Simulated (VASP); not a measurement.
**SiO2: electric field gradients with PBEsol**

The system is SiO2.

```
Si O
1.0
    -2.34346    2.38090    3.74400
     2.38090   -2.34346    3.74400
     2.36720    2.36720   -3.72026
Si O
2 4
Direct
  0.00000 0.00000 0.00000
  0.75000 0.25000 0.50000
  0.99838 0.62500 0.87338
  0.37500 0.24838 0.37338
  0.75162 0.12500 0.12662
  0.87500 0.00162 0.62662
```

This cell differs from its parent crystal: equal xy, yz and zx shear strains of +1 %.

* Program: VASP 6.6.1
* Task: electric field gradients
* Functional: PBEsol
* Potentials or basis: VASP PAW PBE potentials, release 64 (Si, O)
* Cutoff: 520 eV
* k mesh: 7 × 7 × 7
* Occupations: fermi-dirac, width 0.03 eV
* Spin: no spin polarisation
* Dipole correction: no
* Further INCAR settings: ALGO = Normal; EDIFF = 1e-08; NBANDS = 25

* Pressure: 1.7 GPa
* Largest force: 0.537 eV/Å
* Band gap on the k mesh: 5.95 eV
* Largest electric field gradient by atom: Si -6.7; O +85.7, +81.1 (each value once) V/Å²

Forces in eV/Å, atoms in the order of the input:
```
Si  -0.038  0.487  0.224
Si   0.487 -0.038  0.224
O   -0.317 -0.080 -0.254
O   -0.080 -0.317 -0.254
O    0.089 -0.141  0.030
O   -0.141  0.089  0.030
```

Stress tensor (GPa, compression positive):
```
 2.34 -1.10 -1.83
-1.10  2.34 -1.83
-1.83 -1.83  0.41
```

Levels at points of the mesh, in eV from the valence-band top:
| k point | band 14 | band 15 | band 16 | band 17 | band 18 | band 19 |
| --- | --- | --- | --- | --- | --- | --- |
| (0.00, 0.00, 0.00) | -1.04 | -0.03 | 0.00 | 5.95 | 8.55 | 11.10 |

Electric field gradients, principal values (V/Å²):
```tsv
atom	least	middle	greatest (by size)
1 Si	1.064	5.682	-6.747
2 Si	1.064	5.682	-6.747
3 O	-28.858	-56.818	85.676
4 O	-28.858	-56.818	85.676
5 O	-26.511	-54.618	81.129
6 O	-26.511	-54.618	81.129
```

It took 7.4 min on 1 thread of Oxide Virtual Turin-like Processor (shared host), peak memory 0.3 GiB.

Caveat: the cell differs from its parent crystal (equal xy, yz and zx shear strains of +1 %); without QUAD_EFG the Cq values of the log hold for a quadrupole moment of 1 mb, not for the nuclei; the PAW data sets were made with another functional, which shifts forces and pressure a little. A k mesh can miss the band edges.
